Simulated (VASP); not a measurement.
Set up this calculation in VASP 6.6.1, as the native input.

* Task: single point
* Functional: PBE
* Potentials or basis: VASP PAW PBE potentials, release 64 (Si, Sn_d)
* Cutoff: 500 eV
* k mesh: 3 × 3 × 3
* Occupations: gaussian, width 0.2 eV
* Spin: no spin polarisation
* Dipole correction: no
* Further INCAR settings: ALGO = Normal; EDIFF = 1e-06; NBANDS = 48

The structure of Si2Sn5 lies in POSCAR:

```
Si2Sn5
1.0
    3.6548390615      2.1101223160      4.3666005364
   -3.6548390615      2.1101223160      4.3666005364
    0.0000000000     -4.2202446321      4.3666005364
Si Sn
2 5
Direct
    0.2935108279      0.2935108279      0.2935108279
    0.7064891721      0.7064891721      0.7064891721
    0.0000000000      0.0000000000      0.0000000000
    0.0000000000      0.0000000000      0.5000000000
    0.5000000000      0.0000000000      0.0000000000
    0.0000000000      0.5000000000      0.0000000000
    0.5000000000      0.5000000000      0.5000000000
```

The cell was generated, and may not be a known phase.

One way to write it, as run:

INCAR

```
SYSTEM = Si2Sn5
ALGO = Normal
EDIFF = 1E-6
ENCUT = 500
GGA = PE
GGA_COMPAT = .False.
ISIF = 2
ISMEAR = 0
LASPH = .True.
LCHARG = .False.
LREAL = .False.
LWAVE = .False.
NBANDS = 48
NELM = 120
PREC = Accurate
SIGMA = 0.2
```

KPOINTS

```
k-points
0
Gamma
  3 3 3
  0 0 0
```

Potentials or basis: VASP PAW PBE potentials, release 64 (Si, Sn_d).

Command:

```sh
$ cat potpaw_PBE.64/Si/POTCAR potpaw_PBE.64/Sn_d/POTCAR > POTCAR
$ mpirun -np 1 vasp_std > vasp.out
```

Results of the run:

| Quantity | Value |
| --- | --- |
| Pressure | -0.1 GPa |
| Largest force | 0.003 eV/Å |
| Band gap on the k mesh | zero (bands 39 and 40 overlap by 0.79 eV) |

Caveat: the k points lie up to 0.37 Å⁻¹ apart, too coarse for converged energies and pressures of a metal; semilocal functionals underestimate gaps, and a narrow one can read as zero; spin-orbit coupling is left out, which moves the levels of the heavy elements.

Run time: 100 s on 1 thread of Intel(R) Xeon(R) Processor (Emerald Rapids) (shared host), peak memory 0.33 GiB.
